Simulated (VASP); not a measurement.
# HfS2 (v_hb.a) in VASP: single point with PBE+D3(BJ)

Aim: the single point of HfS2 (v_hb.a) with PBE+D3(BJ).

Everything below comes from runs of VASP 6.6.1. Logs are shortened: lines on timing, memory, paths and dates and some standing lists are left out, and cuts for length are marked.

### Step 1. The cell of the first run

The cell holds a slab with vacuum, 3 atoms: a = 3.571 Å, b = 3.571 Å, c = 22.480 Å, α = 90.00°, β = 90.00°, γ = 120.00°.

### Step 2. Single point, PBE+D3(BJ)

INCAR reads:

```
PREC = Accurate
ENCUT = 400
EDIFF = 1E-6
ISMEAR = 0
SIGMA = 0.04
LREAL = F
LASPH = T
NELM = 120
ALGO = Normal
ISIF = 2
LWAVE = F
LCHARG = F
LDIPOL = T
IDIPOL = 3
DIPOL = 0.5 0.5 0.403
GGA = PE
IVDW = 12
NBANDS = 18
GGA_COMPAT = F
NELMDL = -8
```

KPOINTS reads:

```
Automatic mesh
0
Gamma
  12 12 1
```

POSCAR reads:

```
HfS2
1.0
    3.5708954738      0.0000000000      0.0000000000
   -1.7854477369      3.0924861946      0.0000000000
    0.0000000000      0.0000000000     22.4800000000
S Hf
2 1
Direct
    0.3333333333      0.6666666667      0.3371248836
    0.6666666667      0.3333333333      0.4686366384
    0.0000000000      0.0000000000      0.4027480057
```

Potentials or basis: VASP PAW PBE potentials, release 64 (S, Hf_pv).

Run with:

```sh
cat potpaw_PBE.64/S/POTCAR potpaw_PBE.64/Hf_pv/POTCAR > POTCAR
mpirun -np 1 vasp_std > vasp.out
```

OUTCAR:

```text
PREC = Accurate
   ENCUT = 400
   EDIFF = 1E-6
   ISMEAR = 0
   LREAL = F
   LASPH = T
   NELM = 120
   ISIF = 2
   GGA = PE
   IVDW = 12
   NELMDL = -8
 IVDW          = 12

 ion  position               nearest neighbor table
   1  0.333  0.667  0.337-   3 2.54   3 2.54   3 2.54
   2  0.667  0.333  0.469-   3 2.54   3 2.54   3 2.54
   3  0.000  0.000  0.403-   1 2.54   1 2.54   1 2.54   2 2.54   2 2.54   2 2.54

  LATTYP: Found a hexagonal cell.
 ALAT       =     3.5708954738
 C/A-ratio  =     6.2953396886

  Lattice vectors:

 A1 = (   3.5708954738,   0.0000000000,   0.0000000000)
 A2 = (  -1.7854477369,   3.0924861946,   0.0000000000)
 A3 = (   0.0000000000,   0.0000000000,  22.4800000000)

Analysis of symmetry for initial positions (statically):
=====================================================================
 Subroutine PRICEL returns:
 Original cell was already a primitive cell.

 Routine SETGRP: Setting up the symmetry group for a
 hexagonal supercell.

 Subroutine GETGRP returns: Found  6 space group operations
 (whereof  6 operations were pure point group operations)
 out of a pool of 24 trial point group operations.

The static configuration has the point symmetry C_3v.

Analysis of symmetry for dynamics (positions and initial velocities):
=====================================================================
 Subroutine PRICEL returns:
 Original cell was already a primitive cell.

 Routine SETGRP: Setting up the symmetry group for a
 hexagonal supercell.

 Subroutine GETGRP returns: Found  6 space group operations
 (whereof  6 operations were pure point group operations)
 out of a pool of 24 trial point group operations.

The dynamic configuration has the point symmetry C_3v.

 Subroutine INISYM returns: Found  6 space group operations
 (whereof  6 operations are pure point group operations),
 and found     1 'primitive' translations

----------------------------------------------------------------------------------------

                                     Primitive cell

  volume of cell :     248.2454

  direct lattice vectors                    reciprocal lattice vectors
     3.570895474  0.000000000  0.000000000     0.280041801  0.161682209  0.000000000
    -1.785447737  3.092486195  0.000000000     0.000000000  0.323364418  0.000000000
     0.000000000  0.000000000 22.480000000     0.000000000  0.000000000  0.044483986

  length of vectors
[... 83 lines left out ...]
   NFREE  =      0    steps in history (QN), initial steepest desc. (CG)
   ISIF   =      2    stress and relaxation
   ISYM   =      2    0-nonsym 1-usesym 2-fastsym
   POTIM  = 0.5000    time-step for ionic-motion
   TEBEG  =    0.0;   TEEND  =   0.0 temperature during run
   PSTRESS=    0.0 pullay stress
   NELECT =      22.0000    total number of electrons
   NUPDOWN=      -1.0000    fix difference up-down
   EMIN   =  10.00;   EMAX   =-10.00  energy-range for DOS
   EFERMI =   0.00;   METHOD = LEGACY
   ISMEAR =     0;   SIGMA  =   0.04  broadening in eV -4-tet -1-fermi 0-gaus
   EFERMI_NEDOS =   21; number of points for ismear=-14 and -15
   IALGO  =     38    algorithm
   IMIX   =      4    mixing-type and parameters
     AMIX     =   0.40;   BMIX     =  1.00
     AMIX_MAG =   1.60;   BMIX_MAG =  1.00
  volume/ion in A,a.u.               =      82.75       558.41
  Fermi-wavevector in a.u.,A,eV,Ry     =   0.729886  1.379285  7.248290  0.532734
  Thomas-Fermi vector in A             =   1.821720
   LORBIT       =      0    0 simple, 1 ext, 2 COOP (PROOUT), +10 PAW based schemes
   GGA     = PE    functional components
   LHFCALC =     F    Hartree Fock is set to
   AEXX    =    0.0000 exact exchange contribution
   IVDW    =    12    specifies the selected vdW correction
   LEPSILON=     F    determine dielectric tensor
   LRPA    =     F    only Hartree local field effects (RPA)
 non-spin polarized calculation
 Gauss-broadening in eV      SIGMA  =   0.04
  energy-cutoff  :      400.00
  volume of cell :      248.25
 maximum number of plane-waves:      4548
 NGX is ok and might be reduce to    24
   NGX = 11   NGY = 11   NGZ = 73

 dipolmoment           0.000000      0.000000     -0.000001 electrons x Angstroem

 number of electron      22.0000000 magnetization

 dipolmoment           0.000000      0.000000      0.001212 electrons x Angstroem

 Free energy of the ion-electron system (eV)
  ---------------------------------------------------
  ext. energy  EPLUGINS =         0.00000000
  ---------------------------------------------------
  free energy    TOTEN  =       -22.89344828 eV

  energy without entropy =      -22.89344828  energy(sigma->0) =      -22.89344828

 E-fermi :  -3.4807     XC(G=0):  -3.0215

 val. band max:       -3.6796034001   @ k =   0.0000   0.0000   0.0000
 cond. band min:      -2.6295528735   @ k =   0.5000   0.0000   0.0000
 fundamental gap:      1.0500505266
 Fermi energy:        -3.4807263793

 k-point     1 :       0.0000    0.0000    0.0000
  band No.  band energies     occupation
      1     -34.3314      2.00000
      2     -34.2144      2.00000
      3     -34.2144      2.00000
      4     -16.6779      2.00000
      5     -15.2965      2.00000
      6      -7.9989      2.00000
[... 376 lines left out ...]
      5     -15.1365      2.00000
      6      -7.5180      2.00000
[... 10 lines left out ...]
     17       4.1948      0.00000
     18       5.4838      0.00000

------------------------ aborting loop because EDIFF is reached ----------------------------------------

 vacuum level on the upper side and lower side of the slab       (xc-potential included)        -0.104        -0.118

 Edisp (eV)   -0.70256

 E8    (eV) :    -0.3225

  FORCE on cell =-STRESS in cart. coord.  units (eV):
  Direction    XX          YY          ZZ          XY          YZ          ZX
  --------------------------------------------------------------------------------------
  -------------------------------------------------------------------------------------
  Total       0.63811     0.63811    -0.28216    -0.00000    -0.00000    -0.00000
  in kB       4.11838     4.11838    -1.82105    -0.00000    -0.00000    -0.00000
  external pressure =        2.14 kB  Pullay stress =        0.00 kB

 VOLUME and BASIS-vectors are now :
 -----------------------------------------------------------------------------
  energy-cutoff  :      400.00
  volume of cell :      248.25
      direct lattice vectors                 reciprocal lattice vectors
     3.570895474  0.000000000  0.000000000     0.280041801  0.161682209  0.000000000
    -1.785447737  3.092486195  0.000000000     0.000000000  0.323364418  0.000000000
     0.000000000  0.000000000 22.480000000     0.000000000  0.000000000  0.044483986

 POSITION                                       TOTAL-FORCE (eV/Angst)
 -----------------------------------------------------------------------------------
     -0.00000      2.06166      7.57857         0.000000      0.000000      0.057535
      1.78545      1.03083     10.53495        -0.000000      0.000000     -0.113596
      0.00000      0.00000      9.05378         0.000000      0.000000      0.056061
 -----------------------------------------------------------------------------------
    total drift:                               -0.000000      0.000000     -0.000316

  FREE ENERGIE OF THE ION-ELECTRON SYSTEM (eV)
  ---------------------------------------------------
  free  energy   TOTEN  =       -23.5960068481 eV

  energy  without entropy=      -23.5960068481  energy(sigma->0) =      -23.59600685

 vacuum level on the upper side and lower side of the slab         2.424         2.405
```

OSZICAR:

```text
N       E                     dE             d eps       ncg     rms          rms(c)
DAV:   1     0.966019386594E+02    0.96602E+02   -0.87525E+03   836   0.741E+02
DAV:   2    -0.138150055895E+02   -0.11042E+03   -0.10863E+03   916   0.165E+02
DAV:   3    -0.244638794248E+02   -0.10649E+02   -0.10607E+02   882   0.503E+01
[... 16 lines left out ...]
DAV:  20    -0.228934269930E+02   -0.83515E-04   -0.26337E-06   832   0.575E-03    0.640E-03
DAV:  21    -0.228934341033E+02   -0.71103E-05   -0.12052E-07   846   0.154E-03    0.622E-03
DAV:  22    -0.228934452714E+02   -0.11168E-04   -0.27674E-07   718   0.160E-03    0.132E-03
DAV:  23    -0.228934474259E+02   -0.21545E-05   -0.52675E-08   758   0.722E-04    0.170E-04
DAV:  24    -0.228934482785E+02   -0.85258E-06   -0.15255E-08   684   0.372E-04
   1 F= -.23596007E+02 E0= -.23596007E+02  d E =-.575919E-14
```

stdout:

```text
POSCAR found type information on POSCAR S Hf
 POSCAR found :  2 types and       3 ions
 scaLAPACK will be used
 LDA part: xc-table for (Slater+PW92), standard interpolation
 POSCAR, INCAR and KPOINTS ok, starting setup
 FFT: planning ... GRIDC
 FFT: planning ... GRID_SOFT
 FFT: planning ... GRID
 WAVECAR not read
 entering main loop
```

Wall time 2.7 min (1 thread of Intel Xeon 8259CL, shared host); peak memory 0.28 GiB.

What came out:

```
Free energy                : -23.5960 eV
Largest force              : 0.114 eV/Å
Band gap on the k mesh     : 1.05 eV, indirect (least direct gap 2.05 eV)
Dispersion energy per atom : -0.234 eV
```

Forces on the atoms (eV/Å):
```
S    0.000  0.000  0.058
S    0.000  0.000 -0.114
Hf   0.000  0.000  0.056
```

Levels at points of the mesh, in eV from the valence-band top:
| k point | band 9 | band 10 | band 11 | band 12 | band 13 | band 14 |
| --- | --- | --- | --- | --- | --- | --- |
| (0.00, 0.00, 0.00) | -1.10 | 0.00 | 0.00 | 2.05 | 2.05 | 2.63 |
| (0.50, 0.00, 0.00) | -2.46 | -1.45 | -1.04 | 1.05 | 4.28 | 4.46 |

Caveat: spin-orbit coupling is left out, which moves the levels of the heavy elements.
